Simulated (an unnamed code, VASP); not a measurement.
# Ce: VASP beside the unnamed code

```
CELL_PARAMETERS angstrom
0.00000 2.26493 2.26493
2.26493 0.00000 2.26493
2.26493 2.26493 0.00000
ATOMIC_POSITIONS crystal
Ce 0.00000 0.00000 0.00000
```

Alike in both runs: task single point; functional LDA; k mesh 12 × 12 × 12; occupations fermi-dirac, width 0.1 eV; no spin polarisation.

|  | VASP | unnamed code |
| --- | --- | --- |
| version | VASP 6.6.1 | unnamed code |
| potentials or method | VASP PAW LDA potentials, release 64 (Ce), cutoff 500 eV | plane waves (500 eV) with PAW, scalar-relativistic |
| valence electrons in the cell | 12 | 12 |

```csv
,VASP,unnamed code,unnamed code less VASP
pressure (GPa),-0.9,-0.1,+0.75
```

LDA's correlation is that of Perdew and Zunger in VASP and of Perdew and Wang (1992) in the unnamed code.

Spin-orbit coupling is off throughout.

Time and hardware:

|  | VASP | unnamed code |
| --- | --- | --- |
| wall time | not given | 1.4 s |
| run on | 1 core | 2 threads |
| processor | AMD EPYC 9R45 (Zen 5) | Arm Neoverse V1 |
| launch command | `mpirun -np 1 vasp_std > vasp.out` | `dft run input.yaml --threads 2 --pin off --max-ram 5120MiB --backend cpu --events-out ev --progress --plain --runs-dir out` |

Each run was timed once on a shared host, so it is rough. A run may also have computed things that aren't shown. The unnamed code was a development build.
